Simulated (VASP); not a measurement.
Set up this calculation in VASP 6.6.1, as the native input.

- Task: single point
- Functional: revPBE
- Dispersion: D3(BJ)
- Potentials or basis: VASP PAW PBE potentials, release 64 (Mo_sv)
- Cutoff: 500 eV
- k mesh: 18 × 18 × 18
- Occupations: gaussian, width 0.1 eV
- Spin: no spin polarisation
- Dipole correction: no
- Further INCAR settings: ALGO = Normal; EDIFF = 1e-06; NBANDS = 13

The structure of Mo lies in POSCAR:

```
Mo
1.0
   -1.5566728330      1.5566728330      1.5566728330
    1.5566728330     -1.5566728330      1.5566728330
    1.5566728330      1.5566728330     -1.5566728330
Mo
1
Direct
    0.0000000000      0.0000000000      0.0000000000
```

The input as run:

INCAR

```
SYSTEM = Mo
PREC = Accurate
ENCUT = 500
EDIFF = 1E-6
ISMEAR = 0
SIGMA = 0.1
LREAL = .False.
LASPH = .True.
NELM = 120
ALGO = Normal
ISIF = 2
LWAVE = .False.
LCHARG = .False.
GGA = RE
IVDW = 12
NBANDS = 13
GGA_COMPAT = .False.
```

KPOINTS

```
Automatic mesh
0
Gamma
  18 18 18
  0 0 0
```

Potentials or basis: VASP PAW PBE potentials, release 64 (Mo_sv).

Command:

```console
$ cat potpaw_PBE.64/Mo_sv/POTCAR > POTCAR
$ mpirun -np 1 vasp_std > vasp.out
```

Results of the run:

- Pressure: 0.7 GPa
- Band gap on the k mesh: zero (bands 7 and 8 overlap by 5.61 eV)
- Dispersion energy per atom: -1.383 eV

Caveat: the dispersion term is far too large for a dense solid, which distorts pressure and volume; the PAW data sets were made with another functional, which shifts forces and pressure a little.

It took 15 s on 1 thread of Intel Xeon 8481C, on a shared host, peak memory 0.16 GiB.
